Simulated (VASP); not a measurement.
A run of VASP 6.6.1:

The input INCAR:

```
SYSTEM = Cu
PREC = Accurate
ENCUT = 520
EDIFF = 1E-8
ISMEAR = -1
SIGMA = 0.15
LREAL = .False.
LASPH = .True.
NELM = 80
ALGO = Normal
ISIF = 2
LWAVE = .False.
LCHARG = .False.
GGA = CA
NBANDS = 18
IBRION = 8
NSW = 1
```

The input KPOINTS:

```
Automatic mesh
0
Gamma
  18 18 10
  0 0 0
```

POSCAR

```
Cu
1.0
    2.4094757048      0.0000000000      0.0000000000
   -1.2047378524      2.0866671702      0.0000000000
    0.0000000000      0.0000000000      3.9507373540
Cu
2
Direct
    0.3333333333      0.6666666667      0.2500000000
    0.6666666667      0.3333333333      0.7500000000
```

Potentials or basis: VASP PAW LDA potentials, release 64 (Cu).

Launch:

```sh
$ cat potpaw_LDA.64/Cu/POTCAR > POTCAR
$ mpirun -np 1 vasp_std > vasp.out
```

Hardware: 1 thread of Oxide Virtual Turin-like Processor (shared host).

Estimate the wall time of this run.

Wall time 13 min on 1 thread of Oxide Virtual Turin-like Processor (shared host), peak memory 0.66 GiB. Counts: scf iterations 43, k points 222.
